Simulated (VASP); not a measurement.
# BTe (P6_3/mmc) in VASP: further runs

The runs below take BTe through single point, relaxation of cell and atoms, with PBE.

Program: VASP 6.6.1. These are calculated values, not measurements. Logs are shortened: lines on timing, memory, paths and dates and some standing lists are left out, and cuts for length are marked.

## (1) The cell of the first run

Symmetry: P6_3/mmc, No. 194, hexagonal system. The conventional cell has a = 3.201 Å, b = 3.201 Å, c = 5.231 Å, α = 90.00°, β = 90.00°, γ = 120.00°. B (site symmetry -3m) has 6 Te at 2.26 Å and 2 B at 2.62 Å within 3.0 Å. Te (site symmetry -6m2) has 6 B at 2.26 Å within 3.0 Å.

## (2) Single point, PBE

INCAR reads:

```
SYSTEM = BTe
PREC     = Accurate       ! precision mode
ENCUT    = 500            ! plane-wave cutoff, eV
EDIFF    = 1E-6           ! SCF threshold, eV
ISMEAR   = 0              ! smearing method
SIGMA    = 0.1            ! smearing width, eV
LREAL    = .False.        ! projectors in reciprocal space
LASPH    = .True.         ! aspherical terms in the spheres
NELM     = 120            ! most SCF steps
ALGO     = Normal         ! electronic algorithm
ISIF     = 2              ! what is computed and relaxed
LWAVE    = .False.        ! write WAVECAR
LCHARG   = .False.        ! write CHGCAR
GGA      = PE             ! functional
NBANDS   = 17             ! bands
GGA_COMPAT= .False.
```

KPOINTS reads:

```
Automatic mesh
0
Gamma
  6 6 4
  0 0 0
```

POSCAR reads:

```
BTe
1.0
    3.2012426634      0.0000000000      0.0000000000
   -1.6006213317      2.7723574701      0.0000000000
    0.0000000000      0.0000000000      5.2305584416
B Te
2 2
Direct
    0.0000000000      0.0000000000      0.0000000000
    0.0000000000      0.0000000000      0.5000000000
    0.3333333333      0.6666666667      0.2500000000
    0.6666666667      0.3333333333      0.7500000000
```

Potentials or basis: VASP PAW PBE potentials, release 64 (B, Te).

On the command line:

```bash
$ cat potpaw_PBE.64/B/POTCAR potpaw_PBE.64/Te/POTCAR > POTCAR
$ mpirun -np 1 vasp_std > vasp.out
```

OUTCAR:

```text
SYSTEM = BTe
   PREC = Accurate
   ENCUT = 500
   EDIFF = 1E-6
   ISMEAR = 0
   LREAL = .False.
   LASPH = .True.
   NELM = 120
   ISIF = 2
   GGA = PE

 ion  position               nearest neighbor table
   1  0.000  0.000  0.000-   3 2.26   4 2.26   3 2.26   4 2.26   4 2.26   3 2.26
   2  0.000  0.000  0.500-   3 2.26   4 2.26   3 2.26   4 2.26   4 2.26   3 2.26
   3  0.333  0.667  0.250-   1 2.26   2 2.26   1 2.26   2 2.26   1 2.26   2 2.26   4 3.20   4 3.20
                             4 3.20   4 3.20   4 3.20   4 3.20
   4  0.667  0.333  0.750-   1 2.26   2 2.26   1 2.26   2 2.26   1 2.26   2 2.26   3 3.20   3 3.20
                             3 3.20   3 3.20   3 3.20   3 3.20

  LATTYP: Found a hexagonal cell.
 ALAT       =     3.2012426634
 C/A-ratio  =     1.6339150110

  Lattice vectors:

 A1 = (   3.2012426634,   0.0000000000,   0.0000000000)
 A2 = (  -1.6006213317,   2.7723574701,   0.0000000000)
 A3 = (   0.0000000000,   0.0000000000,   5.2305584416)

Analysis of symmetry for initial positions (statically):
=====================================================================
 Subroutine PRICEL returns:
 Original cell was already a primitive cell.

 Routine SETGRP: Setting up the symmetry group for a
 hexagonal supercell.

 Subroutine GETGRP returns: Found 24 space group operations
 (whereof 12 operations were pure point group operations)
 out of a pool of 24 trial point group operations.

The static configuration has the point symmetry D_3d.
 The point group associated with its full space group is D_6h.

Analysis of symmetry for dynamics (positions and initial velocities):
=====================================================================
 Subroutine PRICEL returns:
 Original cell was already a primitive cell.

 Routine SETGRP: Setting up the symmetry group for a
 hexagonal supercell.

 Subroutine GETGRP returns: Found 24 space group operations
 (whereof 12 operations were pure point group operations)
 out of a pool of 24 trial point group operations.

The dynamic configuration has the point symmetry D_3d.
 The point group associated with its full space group is D_6h.

 Subroutine INISYM returns: Found 24 space group operations
 (whereof 12 operations are pure point group operations),
 and found     1 'primitive' translations

----------------------------------------------------------------------------------------

                                     Primitive cell

  volume of cell :      46.4211

  direct lattice vectors                    reciprocal lattice vectors
     3.201242663  0.000000000  0.000000000     0.312378693  0.180351923  0.000000000
    -1.600621332  2.772357470  0.000000000     0.000000000  0.360703845  0.000000000
     0.000000000  0.000000000  5.230558442     0.000000000  0.000000000  0.191184175

  length of vectors
     3.201242663  3.201242663  5.230558442     0.360703845  0.360703845  0.191184175

  position of ions in fractional coordinates (direct lattice)
     0.000000000  0.000000000  0.000000000
     0.000000000  0.000000000  0.500000000
     0.333333333  0.666666667  0.250000000
     0.666666667  0.333333333  0.750000000

  ion indices of the primitive-cell ions
   primitive index   ion index
                 1           1
                 2           2
                 3           3
                 4           4

----------------------------------------------------------------------------------------

 KPOINTS: Automatic mesh

Automatic generation of k-mesh.
 Grid dimensions read from file:
 generate k-points for:    6    6    4

 Generating k-lattice:

  Cartesian coordinates                     Fractional coordinates (reciprocal lattice)
     0.052063116  0.030058654  0.000000000     0.166666667  0.000000000  0.000000000
     0.000000000  0.060117308  0.000000000     0.000000000  0.166666667  0.000000000
     0.000000000  0.000000000  0.047796044     0.000000000  0.000000000  0.250000000

  Length of vectors
     0.060117308  0.060117308  0.047796044

  Shift w.r.t. Gamma in fractional coordinates (k-lattice)
     0.000000000  0.000000000  0.000000000

 Subroutine IBZKPT returns following result:
 ===========================================

 Found     21 irreducible k-points:

 Following reciprocal coordinates:
            Coordinates               Weight
  0.000000  0.000000  0.000000      1.000000
  0.166667  0.000000  0.000000      6.000000
  0.333333  0.000000  0.000000      6.000000
  0.500000  0.000000  0.000000      3.000000
  0.166667  0.166667  0.000000      6.000000
  0.333333  0.166667  0.000000     12.000000
[... 13 lines left out ...]
  0.333333  0.166667  0.500000     12.000000
  0.333333  0.333333  0.500000      2.000000
   k-points           NKPTS =     21   k-points in BZ     NKDIM =     21   number of bands    NBANDS=     17
   number of dos      NEDOS =    301   number of ions     NIONS =      4
   total plane-waves  NPLWV =  23040
   dimension x,y,z NGX =    24 NGY =   24 NGZ =   40
[... 69 lines left out ...]

 k-point     1 :       0.0000    0.0000    0.0000
  band No.  band energies     occupation
      1      -4.3400      2.00000
      2       0.0471      2.00000
      3       2.3373      2.00000
      4      12.4034      2.00000
      5      12.4034      2.00000
      6      13.9100      2.00000
[... 9 lines left out ...]
     16      21.1816      0.00000
     17      22.1084      0.00000

 k-point     2 :       0.1667    0.0000    0.0000
  band No.  band energies     occupation
      1      -3.8089      2.00000
      2       0.5521      2.00000
      3       2.8592      2.00000
      4       9.0330      2.00000
      5      10.8221      2.00000
      6      12.6962      2.00000
[... 9 lines left out ...]
     16      21.6818      0.00000
     17      23.3731      0.00000

 k-point     3 :       0.3333    0.0000    0.0000
  band No.  band energies     occupation
      1      -2.2300      2.00000
      2       1.8170      2.00000
      3       4.3903      2.00000
      4       4.9336      2.00000
      5       8.8848      2.00000
      6       9.2556      2.00000
[... 9 lines left out ...]
     16      23.6141      0.00000
     17      25.0914      0.00000

 k-point     4 :       0.5000    0.0000    0.0000
  band No.  band energies     occupation
      1      -0.0041      2.00000
      2       0.6525      2.00000
      3       5.3073      2.00000
      4       5.5180      2.00000
      5       6.4141      2.00000
      6       7.4377      2.00000
[... 9 lines left out ...]
     16      24.0450      0.00000
     17      25.0849      0.00000

 k-point     5 :       0.1667    0.1667    0.0000
  band No.  band energies     occupation
      1      -2.7525      2.00000
      2       1.4944      2.00000
      3       3.8888      2.00000
      4       6.8403      2.00000
      5       7.3237      2.00000
      6      11.8187      2.00000
[... 9 lines left out ...]
     16      23.4145      0.00000
     17      23.4478      0.00000

 k-point     6 :       0.3333    0.1667    0.0000
  band No.  band energies     occupation
      1      -0.6957      2.00000
      2       2.0006      2.00000
      3       4.3951      2.00000
      4       5.8712      2.00000
      5       5.9568      2.00000
      6       8.5258      2.00000
[... 9 lines left out ...]
     16      24.5631      0.00000
     17      24.5921      0.00000
[... 221 lines left out ...]
 k-point    18 :       0.5000    0.0000    0.5000
  band No.  band energies     occupation
      1       0.9173      2.00000
      2       0.9173      2.00000
      3       2.9258      2.00000
      4       2.9258      2.00000
      5      10.2091      2.00000
      6      10.2091      2.00000
[... 9 lines left out ...]
     16      22.7771      0.00000
     17      26.9541      0.00000

 k-point    19 :       0.1667    0.1667    0.5000
  band No.  band energies     occupation
      1      -1.4367      2.00000
      2      -1.4367      2.00000
      3       7.6312      2.00000
      4       7.6312      2.00000
      5       8.4328      2.00000
      6       8.4328      2.00000
[... 9 lines left out ...]
     16      21.5128      0.00000
     17      25.3196      0.00000

 k-point    20 :       0.3333    0.1667    0.5000
  band No.  band energies     occupation
      1       0.5224      2.00000
      2       0.5224      2.00000
      3       4.2468      2.00000
      4       4.2468      2.00000
      5       7.4962      2.00000
      6       7.4962      2.00000
[... 9 lines left out ...]
     16      23.1020      0.00000
     17      25.8927      0.00000

 k-point    21 :       0.3333    0.3333    0.5000
  band No.  band energies     occupation
      1       1.9019      2.00000
      2       1.9019      2.00000
      3       3.9197      2.00000
      4       3.9197      2.00000
      5       5.0679      2.00000
      6       5.0679      2.00000
[... 9 lines left out ...]
     16      23.1687      0.00000
     17      23.6123      0.00000

------------------------ aborting loop because EDIFF is reached ----------------------------------------

  FORCE on cell =-STRESS in cart. coord.  units (eV):
  Direction    XX          YY          ZZ          XY          YZ          ZX
  --------------------------------------------------------------------------------------
  -------------------------------------------------------------------------------------
  Total       19.3832070     19.3832070     29.5593635      0.0000000      0.0000000      0.0000000
  in kB      668.9910907    668.9910906   1020.2104733      0.0000000      0.0000000      0.0000000
  external PRESSURE =     786.0642182 kB  Pullay stress =       0.0000000 kB

 VOLUME and BASIS-vectors are now :
 -----------------------------------------------------------------------------
  energy-cutoff  :      500.00
  volume of cell :       46.42
      direct lattice vectors                 reciprocal lattice vectors
     3.201242663  0.000000000  0.000000000     0.312378693  0.180351923  0.000000000
    -1.600621332  2.772357470  0.000000000     0.000000000  0.360703845  0.000000000
     0.000000000  0.000000000  5.230558442     0.000000000  0.000000000  0.191184175

 POSITION                                       TOTAL-FORCE (eV/Angst)
 -----------------------------------------------------------------------------------
      0.00000      0.00000      0.00000        -0.000000     -0.000000     -0.000000
      0.00000      0.00000      2.61528        -0.000000     -0.000000     -0.000000
     -0.00000      1.84824      1.30764         0.000000     -0.000000     -0.000000
      1.60062      0.92412      3.92292        -0.000000      0.000000      0.000000
 -----------------------------------------------------------------------------------
    total drift:                               -0.000000      0.000000      0.000000

  FREE ENERGIE OF THE ION-ELECTRON SYSTEM (eV)
  ---------------------------------------------------
  free  energy   TOTEN  =       -11.0996781012 eV

  energy  without entropy=      -11.0881653283  energy(sigma->0) =      -11.09392171
```

It took 12 s on 1 thread of Intel Xeon (Emerald Rapids), shared host; peak memory 0.16 GiB.

Results:

- Free energy: -11.0997 eV
- Pressure: 78.6 GPa
- Band gap on the k mesh: zero (bands 9 and 10 overlap by 4.47 eV)

Caveat: the k points lie up to 0.38 Å⁻¹ apart, too coarse for converged energies and pressures of a metal; spin-orbit coupling is left out, which moves the levels of the heavy elements.

## (3) Single point, PBE

This run uses another cell than the first one, of 16.90 Å³/atom.

INCAR reads:

```
PREC = Accurate
ENCUT = 520
EDIFF = 1E-6
ISMEAR = 0
SIGMA = 0.1
LREAL = False
LASPH = True
NELM = 100
ALGO = Normal
ISIF = 2
LWAVE = False
LCHARG = False
GGA = PE
NBANDS = 17
```

KPOINTS reads:

```
Automatic mesh
0
Gamma
  15 15 8
```

POSCAR reads:

```
BTe
1.0
    3.5355373580      0.0000000000      0.0000000000
   -1.7677686790      3.0618651681      0.0000000000
    0.0000000000      0.0000000000      6.2442791448
B Te
2 2
Direct
    0.0000000000      0.0000000000      0.0000000000
    0.0000000000      0.0000000000      0.5000000000
    0.3333333333      0.6666666667      0.2500000000
    0.6666666667      0.3333333333      0.7500000000
```

Potentials or basis: VASP PAW PBE potentials, release 64 (B, Te).

On the command line:

```bash
$ cat potpaw_PBE.64/B/POTCAR potpaw_PBE.64/Te/POTCAR > POTCAR
$ mpirun -np 1 vasp_std > vasp.out
```

It took 87 s on 1 thread of Intel Xeon 6975P-C (Granite Rapids), shared host; peak memory 0.28 GiB.

Results (log left out):

| Item | Value |
| --- | --- |
| Free energy | -15.0912 eV |
| Pressure | -0.1 GPa |
| Band gap on the k mesh | zero (bands 9 and 10 overlap by 4.28 eV) |

Levels at points of the mesh, in eV from the Fermi level:
| k point | band 6 | band 7 | band 8 | band 9 | band 10 | band 11 | band 12 | band 13 |
| --- | --- | --- | --- | --- | --- | --- | --- | --- |
| (0.00, 0.00, 0.00) | -1.19 | -0.73 | 0.14 | 0.14 | 1.40 | 1.40 | 2.20 | 3.85 |
| (0.00, 0.00, 0.50) | -0.67 | -0.67 | -0.67 | 1.39 | 1.39 | 2.51 | 2.51 | 2.51 |

Caveat: spin-orbit coupling is left out, which moves the levels of the heavy elements.

## (4) Relaxation of cell and atoms, PBE

This run uses another cell than the first one, of 16.83 Å³/atom.

INCAR reads:

```
SYSTEM = BTe
PREC = Accurate ; ENCUT = 600
EDIFF = 1E-6 ; ISMEAR = 0
SIGMA = 0.1 ; LREAL = .FALSE.
LASPH = .TRUE. ; NELM = 100
ALGO = Normal ; ISIF = 3
LWAVE = .FALSE. ; LCHARG = .FALSE.
GGA = PE ; IBRION = 2
NSW = 100 ; EDIFFG = -0.005
```

KPOINTS reads:

```
regular mesh
0
G
  15 15 8
  0 0 0
```

POSCAR reads:

```
BTe
1.0
    3.5197197990      0.0000000000      0.0000000000
   -1.7598598995      3.0481667601      0.0000000000
    0.0000000000      0.0000000000      6.2743859532
B Te
2 2
Direct
    0.0000000000      0.0000000000      0.0000000000
    0.0000000000      0.0000000000      0.5000000000
    0.3333333333      0.6666666667      0.2500000000
    0.6666666667      0.3333333333      0.7500000000
```

On the command line:

```bash
$ cat potpaw_PBE.64/B/POTCAR potpaw_PBE.64/Te/POTCAR > POTCAR
$ mpirun -np 1 vasp_std > vasp.out
```

It took 3 min on 1 thread of Intel Xeon 6975P-C (Granite Rapids), shared host; peak memory 0.3 GiB.

The run converged. Its results:

* Free energy: -15.0920 eV
* Relaxed volume: 16.89 Å³/atom
* Relaxed cell: a = 3.535 Å, b = 3.535 Å, c = 6.244 Å, α = 90.00°, β = 90.00°, γ = 120.00°
* Space group after relaxing (to 0.1 Å): P6_3/mmc (No. 194)
* Energy gained by relaxing: 0.5 meV/atom
* Ionic steps: 5
* Pressure after relaxing: 0.0 GPa
* Band gap on the k mesh: zero (bands 9 and 10 overlap by 4.29 eV)

The path:
| step | energy change (eV) | largest force (eV/Å) | pressure (GPa) | volume (Å³) |
| --- | --- | --- | --- | --- |
| 1 | 0.0000 | 0.0000 | 0.17 | 67.32 |
| 2 | -0.0020 | 0.0000 | 0.07 | 67.48 |
| 3 | -0.0021 | 0.0000 | 0.06 | 67.51 |
| 4 | -0.0021 | 0.0000 | 0.06 | 67.51 |
| 5 | -0.0021 | 0.0000 | -0.03 | 67.58 |

Final structure:
```xyz
4
Lattice="3.5351 0.0000 0.0000 -1.7675 3.0615 0.0000 0.0000 0.0000 6.2441" Properties=species:S:1:pos:R:3 pbc="T T T"
B     0.0000    0.0000    0.0000
B     0.0000    0.0000    3.1220
Te    0.0000    2.0410    1.5610
Te    1.7675    1.0205    4.6831
```

Levels at points of the mesh, in eV from the Fermi level:
| k point | band 6 | band 7 | band 8 | band 9 | band 10 | band 11 | band 12 | band 13 |
| --- | --- | --- | --- | --- | --- | --- | --- | --- |
| (0.00, 0.00, 0.00) | -1.19 | -0.73 | 0.15 | 0.15 | 1.40 | 1.40 | 2.20 | 3.85 |
| (0.00, 0.00, 0.50) | -0.67 | -0.67 | -0.67 | 1.39 | 1.39 | 2.51 | 2.51 | 2.51 |

Caveat: spin-orbit coupling is left out, which moves the levels of the heavy elements.

## (5) Single point, PBE

This run uses another cell than the first one, of 16.90 Å³/atom.

INCAR reads:

```
SYSTEM = BTe
ALGO = Normal ; EDIFF = 1E-7
ENCUT = 520 ; GGA = PE
ISIF = 2 ; ISMEAR = -1
LASPH = .TRUE. ; LCHARG = .FALSE.
LREAL = .FALSE. ; LWAVE = .FALSE.
NBANDS = 17 ; NELM = 100
PREC = Accurate ; SIGMA = 0.15
```

KPOINTS reads:

```
k-points
0
G
  15 15 8
  0 0 0
```

POSCAR reads:

```
BTe
1.0
    3.5348703213      0.0000000000      0.0000000000
   -1.7674351606      3.0612874973      0.0000000000
    0.0000000000      0.0000000000      6.2482720616
B Te
2 2
Direct
    0.0000000000      0.0000000000      0.0000000000
    0.0000000000      0.0000000000      0.5000000000
    0.3333333333      0.6666666667      0.2500000000
    0.6666666667      0.3333333333      0.7500000000
```

On the command line:

```bash
$ cat potpaw_PBE.64/B/POTCAR potpaw_PBE.64/Te/POTCAR > POTCAR
$ mpirun -np 1 vasp_std > vasp.out
```

It took 2.5 min on 1 thread of Intel Xeon 6975P-C (Granite Rapids), shared host; peak memory 0.28 GiB.

It converged, with:

* Free energy: -15.1381 eV
* Pressure: -0.1 GPa
* Band gap on the k mesh: zero (bands 9 and 10 overlap by 4.29 eV)

Levels at points of the mesh, in eV from the Fermi level:
| k point | band 7 | band 8 | band 9 | band 10 | band 11 | band 12 |
| --- | --- | --- | --- | --- | --- | --- |
| (0.00, 0.00, 0.00) | -0.72 | 0.16 | 0.16 | 1.42 | 1.42 | 2.22 |
| (0.00, 0.00, 0.50) | -0.65 | -0.65 | 1.41 | 1.41 | 2.53 | 2.53 |

Caveat: spin-orbit coupling is left out, which moves the levels of the heavy elements.

## (6) Single point, PBE

This run uses another cell than the first one, of 16.90 Å³/atom.

INCAR reads:

```
PREC = Accurate
ENCUT = 500
EDIFF = 1E-6
ISMEAR = -1
SIGMA = 0.15
LREAL = F
LASPH = T
NELM = 120
ALGO = Normal
ISIF = 2
LWAVE = F
LCHARG = F
GGA = PE
NBANDS = 17
GGA_COMPAT = F
```

KPOINTS reads:

```
regular mesh
0
Gamma
  15 15 8
```

POSCAR is that of step 5.

Potentials or basis: VASP PAW PBE potentials, release 64 (B, Te).

On the command line:

```bash
$ cat potpaw_PBE.64/B/POTCAR potpaw_PBE.64/Te/POTCAR > POTCAR
$ mpirun -np 1 vasp_std > vasp.out
```

Run time: 3.4 min. Hardware: 1 thread of Intel Xeon 8481C, shared host; peak memory 0.28 GiB.

Results (log left out):

```yaml
Free_energy: -15.1379 eV
Pressure: -0.1 GPa
Band_gap_on_the_k_mesh: zero (bands 9 and 10 overlap by 4.29 eV)
```

Levels at points of the mesh, in eV from the Fermi level:
```tsv
k point	band 6	band 7	band 8	band 9	band 10	band 11	band 12	band 13
(0.00, 0.00, 0.00)	-1.17	-0.72	0.16	0.16	1.42	1.42	2.22	3.87
(0.00, 0.00, 0.50)	-0.65	-0.65	-0.65	1.41	1.41	2.53	2.53	2.53
```

Caveat: spin-orbit coupling is left out, which moves the levels of the heavy elements.

## (7) Summary

| task | cell | k mesh | cutoff (eV) | smearing | gap on the mesh (eV) | pressure (GPa) |
| --- | --- | --- | --- | --- | --- | --- |
| single point | a = 3.201, b = 3.201, c = 5.231 Å, angles 90.0, 90.0, 120.0°, 4 atoms | 6 × 6 × 4 | 500 | gaussian 0.1 eV | none | 78.6 |
| single point | a = 3.536, b = 3.536, c = 6.244 Å, angles 90.0, 90.0, 120.0°, 4 atoms | 15 × 15 × 8 | 520 | gaussian 0.1 eV | none | -0.1 |
| relaxation of cell and atoms | relaxed from a = 3.520, b = 3.520, c = 6.274 Å, angles 90.0, 90.0, 120.0°, 4 atoms | 15 × 15 × 8 | 600 | gaussian 0.1 eV | none | 0.0 |
| single point | a = 3.535, b = 3.535, c = 6.248 Å, angles 90.0, 90.0, 120.0°, 4 atoms | 15 × 15 × 8 | 520 | fermi-dirac 0.15 eV | none | -0.1 |
| single point | a = 3.535, b = 3.535, c = 6.248 Å, angles 90.0, 90.0, 120.0°, 4 atoms | 15 × 15 × 8 | 500 | fermi-dirac 0.15 eV | none | -0.1 |

Alike in all rows: level PBE; potentials or basis VASP PAW PBE potentials, release 64 (B, Te); no spin polarisation.

Caveats: some runs use coarse meshes; spin-orbit coupling is left out, which moves the levels of the heavy elements.

Total energies depend on the potentials used, so only differences within one code and one set of settings carry meaning.
